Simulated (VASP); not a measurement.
GeSe, 8 atoms in the cell. The structure is orthorhombic, space group Pnma (No. 62). Conventional cell: a = 11.003 Å, b = 3.883 Å, c = 4.417 Å, α = 90.00°, β = 90.00°, γ = 90.00°. Ge (site symmetry m) has 6 Se at 2.58 to 3.43 Å and 2 Ge at 3.50 Å within 3.5 Å. Within 3.5 Å of Se (site symmetry m) lie 6 Ge at 2.58 to 3.43 Å. 

```yaml
Program: VASP 6.6.1
Task: relaxation of cell and atoms
Functional: r2SCAN
Dispersion: rVV10
Potentials_or_basis: VASP PAW PBE potentials, release 64 (Ge_d, Se)
Cutoff: 550 eV
k_mesh: 2 × 6 × 6
Occupations: fermi-dirac, width 0.02 eV
Spin: no spin polarisation
Dipole_correction: no
Further_INCAR_settings: ALGO = Normal; EDIFF = 1e-07; IBRION = 2; EDIFFG = -0.005; NSW = 80; ISIF = 3
```

Potentials or basis: VASP PAW PBE potentials, release 64 (Ge_d, Se).

Run with:

```bash
$ cat potpaw_PBE.64/Ge_d/POTCAR potpaw_PBE.64/Se/POTCAR > POTCAR
$ cp INCAR.step1 INCAR
$ mpirun -np 4 vasp_std > vasp.out
$ cp INCAR.step2 INCAR
$ mpirun -np 4 vasp_std > vasp.out
```

Hardware: 4 MPI ranks on Intel(R) Xeon(R) 6975P-C (Granite Rapids) (shared host).

Task: How long does it take, and how much memory?

Result: Run time: 2.1 h on 4 MPI ranks on Intel(R) Xeon(R) 6975P-C (Granite Rapids), with other jobs on the host, peak memory 0.81 GiB a rank. Counts: k points 32, ion steps 39.
